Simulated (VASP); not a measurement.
# TiCo2 (I4_1/amd) in VASP: single point with PBEsol

Aim: the single point of TiCo2 with PBEsol.

Program: VASP 6.6.1. These are calculated values, not measurements. Logs are shortened: lines on timing, memory, paths and dates and some standing lists are left out, and cuts for length are marked.

### Step 1. The cell of the first run

It takes space group I4_1/amd (No. 141, tetragonal). Conventional cell: a = 4.360 Å, b = 4.360 Å, c = 7.400 Å, α = 90.00°, β = 90.00°, γ = 90.00°. Within 3.4 Å of Ti (site symmetry -4m2) lie 12 Co at 2.61 to 2.98 Å and 4 Ti at 2.86 Å. Co (site symmetry 2/m) has 6 Co at 2.18 to 2.41 Å and 6 Ti at 2.61 to 2.98 Å within 3.0 Å.

### Step 2. Single point, PBEsol

File INCAR:

```
SYSTEM = TiCo2
PREC = Accurate
ENCUT = 520
EDIFF = 1E-6
ISMEAR = 0
SIGMA = 0.15
LREAL = .False.
LASPH = .True.
NELM = 80
ALGO = Fast
ISIF = 2
LWAVE = .False.
LCHARG = .False.
GGA = PS
NBANDS = 39
```

File KPOINTS:

```
Automatic mesh
0
Gamma
  14 14 14
  0 0 0
```

File POSCAR:

```
TiCo2
1.0
    0.0000000000      3.0831335701      3.6997602841
    3.0831335701      0.0000000000      3.6997602841
    3.0831335701      3.0831335701      0.0000000000
Ti Co
2 4
Direct
    0.5000000000      0.5000000000      0.5000000000
    0.7500000000      0.7500000000      0.7500000000
    0.1250000000      0.1250000000      0.1250000000
    0.6250000000      0.1250000000      0.1250000000
    0.1250000000      0.1250000000      0.6250000000
    0.1250000000      0.6250000000      0.1250000000
```

Potentials or basis: VASP PAW PBE potentials, release 64 (Ti_sv, Co).

On the command line:

```sh
$ cat potpaw_PBE.64/Ti_sv/POTCAR potpaw_PBE.64/Co/POTCAR > POTCAR
$ mpirun -np 1 vasp_std > vasp.out
```

OUTCAR:

```text
SYSTEM = TiCo2
   PREC = Accurate
   ENCUT = 520
   EDIFF = 1E-6
   ISMEAR = 0
   LREAL = .False.
   LASPH = .True.
   NELM = 80
   ISIF = 2
   GGA = PS

 ion  position               nearest neighbor table
   1  0.500  0.500  0.500-   4 2.61   6 2.61   3 2.61   5 2.61   3 2.61   5 2.61   4 2.61   6 2.61
                             2 2.86   2 2.86   2 2.86   2 2.86   3 2.98   5 2.98   4 2.98   6 2.98
   2  0.750  0.750  0.750-   4 2.61   6 2.61   4 2.61   6 2.61   3 2.61   5 2.61   3 2.61   5 2.61
                             1 2.86   1 2.86   1 2.86   1 2.86   5 2.98   3 2.98   4 2.98   6 2.98
   3  0.125  0.125  0.125-   5 2.18   5 2.18   6 2.41   4 2.41   6 2.41   4 2.41   1 2.61   2 2.61
                             1 2.61   2 2.61   1 2.98   2 2.98
   4  0.625  0.125  0.125-   6 2.18   6 2.18   3 2.41   3 2.41   5 2.41   5 2.41   1 2.61   2 2.61
                             2 2.61   1 2.61   2 2.98   1 2.98
   5  0.125  0.125  0.625-   3 2.18   3 2.18   4 2.41   6 2.41   6 2.41   4 2.41   1 2.61   2 2.61
                             1 2.61   2 2.61   1 2.98   2 2.98
   6  0.125  0.625  0.125-   4 2.18   4 2.18   3 2.41   3 2.41   5 2.41   5 2.41   1 2.61   2 2.61
                             2 2.61   1 2.61   1 2.98   2 2.98

  LATTYP: Found a body centered tetragonal cell.
 ALAT       =     4.3602093094
 C/A-ratio  =     1.6970562748

  Lattice vectors:

 A1 = (  -3.0831335701,   0.0000000000,   3.6997602841)
 A2 = (   3.0831335701,   0.0000000000,   3.6997602841)
 A3 = (   0.0000000000,   3.0831335701,  -3.6997602841)

Analysis of symmetry for initial positions (statically):
=====================================================================
 Subroutine PRICEL returns:
 Original cell was already a primitive cell.

 Routine SETGRP: Setting up the symmetry group for a
 body centered tetragonal supercell.

 Subroutine GETGRP returns: Found 16 space group operations
 (whereof  8 operations were pure point group operations)
 out of a pool of 16 trial point group operations.

The static configuration has the point symmetry D_2d.
 The point group associated with its full space group is D_4h.

Analysis of symmetry for dynamics (positions and initial velocities):
=====================================================================
 Subroutine PRICEL returns:
 Original cell was already a primitive cell.

 Routine SETGRP: Setting up the symmetry group for a
 body centered tetragonal supercell.

 Subroutine GETGRP returns: Found 16 space group operations
 (whereof  8 operations were pure point group operations)
 out of a pool of 16 trial point group operations.

The dynamic configuration has the point symmetry D_2d.
[... 114 lines left out ...]
   ISIF   =      2    stress and relaxation
   ISYM   =      2    0-nonsym 1-usesym 2-fastsym
   POTIM  = 0.5000    time-step for ionic-motion
   TEBEG  =    0.0;   TEEND  =   0.0 temperature during run
   PSTRESS=    0.0 pullay stress
   NELECT =      60.0000    total number of electrons
   NUPDOWN=      -1.0000    fix difference up-down
   EMIN   =  10.00;   EMAX   =-10.00  energy-range for DOS
   EFERMI =   0.00;   METHOD = LEGACY
   ISMEAR =     0;   SIGMA  =   0.15  broadening in eV -4-tet -1-fermi 0-gaus
   EFERMI_NEDOS =   21; number of points for ismear=-14 and -15
   IALGO  =     68    algorithm
   IMIX   =      4    mixing-type and parameters
     AMIX     =   0.40;   BMIX     =  1.00
     AMIX_MAG =   1.60;   BMIX_MAG =  1.00
  volume/ion in A,a.u.               =      11.72        79.11
  Fermi-wavevector in a.u.,A,eV,Ry     =   1.552610  2.934008 32.798192  2.410599
  Thomas-Fermi vector in A             =   2.656961
   LORBIT       =      0    0 simple, 1 ext, 2 COOP (PROOUT), +10 PAW based schemes
   GGA     = PS    functional components
   LHFCALC =     F    Hartree Fock is set to
   AEXX    =    0.0000 exact exchange contribution
   IVDW    =     0    specifies the selected vdW correction
   LEPSILON=     F    determine dielectric tensor
   LRPA    =     F    only Hartree local field effects (RPA)
 non-spin polarized calculation
 RMM-DIIS sequential band-by-band and
 Gauss-broadening in eV      SIGMA  =   0.15
  energy-cutoff  :      520.00
  volume of cell :       70.34
 maximum number of plane-waves:      1924
   NGX = 17   NGY = 17   NGZ = 17

 number of electron      60.0000001 magnetization

 Free energy of the ion-electron system (eV)
  ---------------------------------------------------
  ext. energy  EPLUGINS =         0.00000000
  ---------------------------------------------------
  free energy    TOTEN  =       -48.89161820 eV

  energy without entropy =      -48.77835872  energy(sigma->0) =      -48.83498846

 E-fermi :  10.6745     XC(G=0): -13.3083

 val. band max:       10.6735449631   @ k =   0.4286   0.2143   0.0714
 cond. band min:      10.6751022749   @ k =  -0.3571   0.2857   0.1429
 fundamental gap:      0.0015573118
 Fermi energy:        10.6745435710

 k-point     1 :       0.0000    0.0000    0.0000
  band No.  band energies     occupation
      1     -46.1904      2.00000
      2     -46.0892      2.00000
      3     -22.6968      2.00000
      4     -22.5723      2.00000
      5     -22.5723      2.00000
      6     -22.4031      2.00000
[... 997 lines left out ...]
     38      13.0175      0.00000
     39      13.4044      0.00000

 [... further k-points ...]

------------------------ aborting loop because EDIFF is reached ----------------------------------------

  FORCE on cell =-STRESS in cart. coord.  units (eV):
  Direction    XX          YY          ZZ          XY          YZ          ZX
  --------------------------------------------------------------------------------------
  -------------------------------------------------------------------------------------
  Total        6.1355712      6.1355712     -7.5735083      0.0000000      0.0000000     -0.0000000
  in kB      139.7582075    139.7582075   -172.5120453      0.0000000      0.0000000     -0.0000000
  external PRESSURE =      35.6681233 kB  Pullay stress =       0.0000000 kB

 VOLUME and BASIS-vectors are now :
 -----------------------------------------------------------------------------
  energy-cutoff  :      520.00
  volume of cell :       70.34
      direct lattice vectors                 reciprocal lattice vectors
     0.000000000  3.083133570  3.699760284    -0.162172669  0.162172669  0.135143891
     3.083133570  0.000000000  3.699760284     0.162172669 -0.162172669  0.135143891
     3.083133570  3.083133570  0.000000000     0.162172669  0.162172669 -0.135143891

 POSITION                                       TOTAL-FORCE (eV/Angst)
 -----------------------------------------------------------------------------------
      3.08313      3.08313      3.69976         0.000000      0.000000     -0.000000
      4.62470      4.62470      5.54964        -0.000000     -0.000000      0.000000
      0.77078      0.77078      0.92494         0.000000     -0.000000      0.000000
      0.77078      2.31235      2.77482         0.000000     -0.000000      0.000000
      2.31235      2.31235      0.92494         0.000000     -0.000000      0.000000
      2.31235      0.77078      2.77482         0.000000     -0.000000      0.000000
 -----------------------------------------------------------------------------------
    total drift:                                0.000000      0.000000      0.000000

  FREE ENERGIE OF THE ION-ELECTRON SYSTEM (eV)
  ---------------------------------------------------
  free  energy   TOTEN  =       -48.8916181993 eV

  energy  without entropy=      -48.7783587247  energy(sigma->0) =      -48.83498846
```

OSZICAR:

```text
N       E                     dE             d eps       ncg     rms          rms(c)
DAV:   1     0.591439566592E+03    0.59144E+03   -0.27613E+04 19032   0.207E+03
DAV:   2     0.124449797249E+02   -0.57899E+03   -0.56191E+03 19032   0.501E+02
DAV:   3    -0.502540631166E+02   -0.62699E+02   -0.59843E+02 26392   0.176E+02
[... 21 lines left out ...]
RMM:  25    -0.488916144056E+02   -0.18468E-05   -0.20878E-05 22635   0.214E-02    0.173E-02
RMM:  26    -0.488916156749E+02   -0.12693E-05   -0.18187E-05 22229   0.199E-02    0.164E-02
RMM:  27    -0.488916166315E+02   -0.95666E-06   -0.13209E-05 20855   0.188E-02    0.165E-02
RMM:  28    -0.488916175412E+02   -0.90968E-06   -0.11773E-05 20281   0.179E-02    0.170E-02
RMM:  29    -0.488916181993E+02   -0.65809E-06   -0.99335E-06 19872   0.175E-02
   1 F= -.48891618E+02 E0= -.48834988E+02  d E =-.113259E+00
```

Wall time 25 min (1 thread of AMD EPYC 7R13 (Zen 3), shared host); peak memory 0.58 GiB.

What came out:

- Free energy: -48.8916 eV
- Pressure: 3.6 GPa
- Band gap on the k mesh: zero (bands 30 and 31 overlap by 0.37 eV)

Stress tensor (GPa, compression positive):
```
 13.98   0.00   0.00
  0.00  13.98   0.00
  0.00   0.00 -17.25
```

Caveat: the stress differs along the axes, from -17 to 14 GPa; the PAW data sets were made with another functional, which shifts forces and pressure a little; the run has no spin polarisation.
